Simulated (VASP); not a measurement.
# Au in VASP: single point with PBE

Aim: the single point of Au with PBE.

Everything below comes from runs of VASP 6.6.1. Logs are shortened: lines on timing, memory, paths and dates and some standing lists are left out, and cuts for length are marked.

**1. The cell of the first run**

The cell holds a slab with vacuum, 1 atom: a = 2.860 Å, b = 4.671 Å, c = 16.000 Å, α = 90.00°, β = 90.00°, γ = 90.00°.

**2. Single point, PBE**

Contents of POSCAR:

```
Au
1.0
    2.8603247244      0.0000000000      0.0000000000
    0.0000000000      4.6708907156      0.0000000000
    0.0000000000      0.0000000000     16.0000000000
Au
1
Direct
    0.0000000000      0.0000000000      0.5000000000
```

Contents of INCAR.step1:

```
SYSTEM = Au
ALGO     = Normal         ! electronic algorithm
DIPOL    = 0.5 0.5 0.500
EDIFF    = 1E-6           ! SCF threshold, eV
ENCUT    = 400            ! plane-wave cutoff, eV
GGA      = PE             ! functional
GGA_COMPAT= .False.      
IDIPOL   = 3            
ISIF     = 2              ! what is computed and relaxed
ISMEAR   = -1             ! smearing method
LASPH    = .True.         ! aspherical terms in the spheres
LCHARG   = .True.         ! write CHGCAR
LDIPOL   = .True.       
LMAXMIX  = 4              ! l up to which the mixer works
LORBIT   = 11             ! projections on sites
LREAL    = .False.        ! projectors in reciprocal space
LWAVE    = .False.        ! write WAVECAR
NBANDS   = 12             ! bands
NEDOS    = 2001           ! points of the DOS
NELM     = 120            ! most SCF steps
NELMDL   = -8           
PREC     = Accurate       ! precision mode
SIGMA    = 0.1            ! smearing width, eV
```

Contents of KPOINTS.step1:

```
k-points
0
Gamma
  14 9 1
  0 0 0
```

Contents of INCAR.step2:

```
SYSTEM = Au
ALGO     = Normal         ! electronic algorithm
DIPOL    = 0.5 0.5 0.500
EDIFF    = 1E-6           ! SCF threshold, eV
ENCUT    = 400            ! plane-wave cutoff, eV
GGA      = PE             ! functional
GGA_COMPAT= .False.      
ICHARG   = 11             ! starting density
IDIPOL   = 3            
ISIF     = 2              ! what is computed and relaxed
ISMEAR   = -5             ! smearing method
LASPH    = .True.         ! aspherical terms in the spheres
LCHARG   = .False.        ! write CHGCAR
LDIPOL   = .True.       
LMAXMIX  = 4              ! l up to which the mixer works
LORBIT   = 11             ! projections on sites
LREAL    = .False.        ! projectors in reciprocal space
LWAVE    = .False.        ! write WAVECAR
NEDOS    = 2001           ! points of the DOS
NELM     = 120            ! most SCF steps
NELMDL   = -8           
PREC     = Accurate       ! precision mode
SIGMA    = 0.1            ! smearing width, eV
```

Contents of KPOINTS.step2:

```
k-points
0
Gamma
  21 14 1
  0 0 0
```

Potentials or basis: VASP PAW PBE potentials, release 64 (Au).

On the command line:

```sh
$ cat potpaw_PBE.64/Au/POTCAR > POTCAR
$ cp INCAR.step1 INCAR
$ cp KPOINTS.step1 KPOINTS
$ mpirun -np 1 vasp_std > vasp.out
$ cp INCAR.step2 INCAR
$ cp KPOINTS.step2 KPOINTS
$ mpirun -np 1 vasp_std > vasp.out
```

OUTCAR:

```text
SYSTEM = Au
   EDIFF = 1E-6
   ENCUT = 400
   GGA = PE
   ICHARG = 11
   ISIF = 2
   ISMEAR = -5
   LASPH = .True.
   LORBIT = 11
   LREAL = .False.
   NELM = 120
   NELMDL = -8
   PREC = Accurate

 ion  position               nearest neighbor table
   1  0.000  0.000  0.500-

  LATTYP: Found a simple orthorhombic cell.
 ALAT       =     2.8603247244
 B/A-ratio  =     1.6329931618
 C/A-ratio  =     5.5937704777

  Lattice vectors:

 A1 = (   2.8603247244,   0.0000000000,   0.0000000000)
 A2 = (   0.0000000000,   4.6708907156,   0.0000000000)
 A3 = (   0.0000000000,   0.0000000000,  16.0000000000)

Analysis of symmetry for initial positions (statically):
=====================================================================
 Subroutine PRICEL returns:
 Original cell was already a primitive cell.

 Routine SETGRP: Setting up the symmetry group for a
 simple orthorhombic supercell.

 Subroutine GETGRP returns: Found  8 space group operations
 (whereof  8 operations were pure point group operations)
 out of a pool of  8 trial point group operations.

The static configuration has the point symmetry D_2h.

Analysis of symmetry for dynamics (positions and initial velocities):
=====================================================================
 Subroutine PRICEL returns:
 Original cell was already a primitive cell.

 Routine SETGRP: Setting up the symmetry group for a
 simple orthorhombic supercell.

 Subroutine GETGRP returns: Found  8 space group operations
 (whereof  8 operations were pure point group operations)
 out of a pool of  8 trial point group operations.

The dynamic configuration has the point symmetry D_2h.

 Subroutine INISYM returns: Found  8 space group operations
 (whereof  8 operations are pure point group operations),
 and found     1 'primitive' translations

----------------------------------------------------------------------------------------

                                     Primitive cell

  volume of cell :     213.7642

  direct lattice vectors                    reciprocal lattice vectors
     2.860324724  0.000000000  0.000000000     0.349610655  0.000000000  0.000000000
     0.000000000  4.670890716  0.000000000     0.000000000  0.214091928  0.000000000
     0.000000000  0.000000000 16.000000000     0.000000000  0.000000000  0.062500000

  length of vectors
[... 94 lines left out ...]
   NUPDOWN=      -1.0000    fix difference up-down
   EMIN   =  10.00;   EMAX   =-10.00  energy-range for DOS
   EFERMI =   0.00;   METHOD = LEGACY
   ISMEAR =    -5;   SIGMA  =   0.10  broadening in eV -4-tet -1-fermi 0-gaus
   EFERMI_NEDOS =   21; number of points for ismear=-14 and -15
   IALGO  =     38    algorithm
   IMIX   =      4    mixing-type and parameters
     AMIX     =   0.40;   BMIX     =  1.00
     AMIX_MAG =   1.60;   BMIX_MAG =  1.00
  volume/ion in A,a.u.               =     213.76      1442.55
  Fermi-wavevector in a.u.,A,eV,Ry     =   0.608921  1.150693  5.044828  0.370784
  Thomas-Fermi vector in A             =   1.663927
   LORBIT       =     11    0 simple, 1 ext, 2 COOP (PROOUT), +10 PAW based schemes
   GGA     = PE    functional components
   LHFCALC =     F    Hartree Fock is set to
   AEXX    =    0.0000 exact exchange contribution
   IVDW    =     0    specifies the selected vdW correction
   LEPSILON=     F    determine dielectric tensor
   LRPA    =     F    only Hartree local field effects (RPA)
 non-spin polarized calculation
 Fermi weights with tetrahedron method with Bloechl corrections
  energy-cutoff  :      400.00
  volume of cell :      213.76
 maximum number of plane-waves:      3920
 NGX is ok and might be reduce to    20

 number of electron      11.0000001 magnetization

 dipolmoment           0.000000      0.000000      0.000000 electrons x Angstroem

 Free energy of the ion-electron system (eV)
  ---------------------------------------------------
  ext. energy  EPLUGINS =         0.00000000
  ---------------------------------------------------
  free energy    TOTEN  =        -1.58597177 eV

  energy without entropy =       -1.58597177  energy(sigma->0) =       -1.58597177

 E-fermi :  -5.2803     XC(G=0):  -2.0667

 val. band max:       -5.2987427489   @ k =   0.2857   0.0000   0.0000
 cond. band min:      -5.2771461597   @ k =   0.2857   0.0714   0.0000
 fundamental gap:      0.0215965892
 Fermi energy:        -5.2802526667

 k-point     1 :       0.0000    0.0000    0.0000
  band No.  band energies     occupation
      1      -8.7531      2.00000
      2      -6.4826      2.00000
      3      -6.3162      2.00000
      4      -6.1712      2.00000
      5      -5.5879      2.00000
      6      -5.5851      2.00000
      7      -1.2902      0.00000
      8       0.9266      0.00000
      9       1.3831      0.00000
[... 265 lines left out ...]
 k-point    24 :       0.0476    0.1429    0.0000
  band No.  band energies     occupation
      1      -8.6716      2.00000
      2      -6.4180      2.00000
      3      -6.3244      2.00000
      4      -6.1039      2.00000
      5      -5.6366      2.00000
      6      -5.6350      2.00000
      7      -1.0998      0.00000
      8       0.4820      0.00000
      9       1.1678      0.00000

 [... further k-points ...]

------------------------ aborting loop because EDIFF is reached ----------------------------------------

 vacuum level on the upper side and lower side of the slab       (xc-potential included)        -0.008        -0.008

  FORCE on cell =-STRESS in cart. coord.  units (eV):
  Direction    XX          YY          ZZ          XY          YZ          ZX
  --------------------------------------------------------------------------------------
  -------------------------------------------------------------------------------------
  Total       -2.6058223      0.1745559      0.4238761      0.0000000      0.0000000      0.0000000
  in kB      -19.5308139      1.3083080      3.1769803      0.0000000      0.0000000      0.0000000
  external PRESSURE =      -5.0151752 kB  Pullay stress =       0.0000000 kB

 VOLUME and BASIS-vectors are now :
 -----------------------------------------------------------------------------
  energy-cutoff  :      400.00
  volume of cell :      213.76
      direct lattice vectors                 reciprocal lattice vectors
     2.860324724  0.000000000  0.000000000     0.349610655  0.000000000  0.000000000
     0.000000000  4.670890716  0.000000000     0.000000000  0.214091928  0.000000000
     0.000000000  0.000000000 16.000000000     0.000000000  0.000000000  0.062500000

 POSITION                                       TOTAL-FORCE (eV/Angst)
 -----------------------------------------------------------------------------------
      0.00000      0.00000      8.00000         0.000000      0.000000      0.000000
 -----------------------------------------------------------------------------------
    total drift:                                0.000000      0.000000      0.000000

  FREE ENERGIE OF THE ION-ELECTRON SYSTEM (eV)
  ---------------------------------------------------
  free  energy   TOTEN  =        -1.5859717691 eV

  energy  without entropy=       -1.5859717691  energy(sigma->0) =       -1.58597177

 vacuum level on the upper side and lower side of the slab         1.120         1.120

 total charge

# of ion       s       p       d       tot
------------------------------------------
    1        0.520   0.047   8.933   9.500
```

OSZICAR.step1:

```text
N       E                     dE             d eps       ncg     rms          rms(c)
DAV:   1     0.645910310288E+02    0.64591E+02   -0.26932E+03   960   0.480E+02
DAV:   2     0.220324954834E+01   -0.62388E+02   -0.55140E+02  1604   0.940E+01
DAV:   3    -0.163177265328E+01   -0.38350E+01   -0.37687E+01  1176   0.311E+01
DAV:   4    -0.165834814981E+01   -0.26575E-01   -0.25743E-01  1052   0.305E+00
DAV:   5    -0.165877787092E+01   -0.42972E-03   -0.42970E-03  1172   0.430E-01
DAV:   6    -0.165878880639E+01   -0.10935E-04   -0.10935E-04  1080   0.665E-02
DAV:   7    -0.165878918010E+01   -0.37370E-06   -0.37308E-06  1168   0.122E-02
DAV:   8    -0.165878919076E+01   -0.10664E-07   -0.11393E-07   716   0.214E-03    0.226E+00
DAV:   9    -0.159863153147E+01    0.60158E-01   -0.33803E-01  1028   0.366E+00    0.173E+00
DAV:  10    -0.159763069388E+01    0.10008E-02   -0.46904E-03  1040   0.513E-01    0.108E+00
DAV:  11    -0.159776821496E+01   -0.13752E-03   -0.28186E-03  1004   0.337E-01    0.611E-02
DAV:  12    -0.159775809925E+01    0.10116E-04   -0.17825E-04  1052   0.959E-02    0.172E-02
DAV:  13    -0.159776684660E+01   -0.87473E-05   -0.20777E-05  1012   0.216E-02    0.484E-03
DAV:  14    -0.159777315931E+01   -0.63127E-05   -0.24386E-06  1012   0.889E-03    0.202E-03
DAV:  15    -0.159777705086E+01   -0.38915E-05   -0.63166E-07  1004   0.463E-03    0.451E-04
DAV:  16    -0.159777802216E+01   -0.97130E-06   -0.43552E-08  1012   0.765E-04
   1 F= -.15977780E+01 E0= -.15809991E+01  d E =-.335579E-01
```

Run time: 2.5 min. Hardware: 1 thread of Intel Xeon (Emerald Rapids), shared host; peak memory 0.3 GiB.

Results:

```
Valence electrons inside the program's atomic spheres : Au 9.50
```

Caveat: spin-orbit coupling is left out, which moves the levels of the heavy elements.
